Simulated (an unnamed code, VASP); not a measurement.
## TiGa2Te4: VASP beside the unnamed code

INCAR

```
SYSTEM = TiGa2Te4
ALGO = Normal
EDIFF = 1E-6
ENCUT = 520
GGA = PE
ISIF = 2
ISMEAR = -1
LASPH = .True.
LCHARG = .True.
LELF = .True.
LREAL = .False.
LVHAR = .True.
LWAVE = .False.
NBANDS = 40
NELM = 60
PREC = Accurate
SIGMA = 0.1
```

Contents of KPOINTS:

```
k-points
0
Gamma
  7 7 7
  0 0 0
```

File POSCAR:

```
TiGa2Te4
1.0
    0.0000000000      5.9646580000      0.0000000000
    5.9646580000      0.0000000000      0.0000000000
    2.9823290000      2.9823290000     -5.7806180000
Ti Ga Te
1 2 4
Direct
    0.0000000000      0.0000000000      0.0000000000
    0.7500000000      0.2500000000      0.5000000000
    0.5000000000      0.5000000000      0.0000000000
    0.3950000000      0.4050000000      0.7300000000
    0.5950000000      0.1250000000      0.2700000000
    0.8750000000      0.8650000000      0.7300000000
    0.1350000000      0.6050000000      0.2700000000
```

Input for the unnamed code:

```yaml
crystal:
  lattice:
    - [0.0, 5.964658, 0.0]
    - [5.964658, 0.0, 0.0]
    - [2.982329, 2.982329, -5.780618]
  atoms:
    - { symbol: Ti, position: [0.0, 0.0, 0.0] }
    - { symbol: Ga, position: [0.75, 0.25, 0.5] }
    - { symbol: Ga, position: [0.5, 0.5, 0.0] }
    - { symbol: Te, position: [0.395, 0.405, 0.73] }
    - { symbol: Te, position: [0.595, 0.125, 0.27] }
    - { symbol: Te, position: [0.875, 0.865, 0.73] }
    - { symbol: Te, position: [0.135, 0.605, 0.27] }
  symmetry: { tolerance: 0.0003 }
kpoints:
  mp_grid: { grid: [7, 7, 7], shift: [0, 0, 0] }
  band_path:
    path:
      - [0.0, 0.0, 0.0]
      - [0.5, -0.5, 0.0]
      - [0.5, -0.5, 0.25]
      - [0.0, -0.5, 0.0]
      - [0.0, 0.0, 0.0]
      - [0.0, 0.0, 0.5]
      - [0.0, -0.36691394, 0.31654303]
      - [0.0, -0.63308606, -0.31654303]
      - [0.0, 0.0, 0.0]
      - [0.5, -0.5, 0.0]
      - [0.36691394, -0.63308606, -0.13308606]
    npoints: 6
magnetization:
  spin_polarized: false
scf:
  occupations: { method: fermi_dirac }
  lower_state_search: "off"
  max_iter: 200
hamiltonian:
  pseudopotentials: { kind: paw }
  xc: pbe
basis:
  ecutwfc: 420
  fft_grid_basis: typed
output:
  forces: true
  stress: true
  eigenvalues: true
  bader: true
  populations: true
  elf: true
  write_potential: true
  volumetric_format: npy
  dos:
    e_range: [-12, 8]
    de: 0.05
    projected: { site_lists: { Ga: [Ga], Te: [Te], Ti: [Ti] } }
checkpoint:
  read: saved_state
```

Alike in both runs: task single point; functional PBE; k mesh 7 × 7 × 7; no spin polarisation.

|  | VASP | unnamed code |
| --- | --- | --- |
| version | VASP 6.6.1 | unnamed code |
| potentials or method | VASP PAW PBE potentials, release 64 (Ti_sv, Ga_d, Te) | PAW plane waves |
| plane-wave cutoff (eV) | 520 | 420 |
| occupations | fermi-dirac, width 0.1 eV | fermi-dirac |
| valence electrons in the cell | 62 | 102 |

VASP gave:

| Property | Result |
| --- | --- |
| pressure (GPa) | 7.0 |
| traceless stress, the component that is largest in VASP (GPa) | -0.42 |
| rms of the force components (eV/Å) | 0.701 |

Estimate the unnamed code's values.

pressure (GPa): 7.0; traceless stress, the component that is largest in VASP (GPa): -0.42; rms of the force components (eV/Å): 0.695.

Atom by atom the forces differ by 0.006 eV/Å (rms over components). VASP's potentials hold 62 valence electrons a cell and the unnamed code's 102, so a difference there can come from the potentials and not from the codes.

Neither program's run includes spin-orbit coupling.
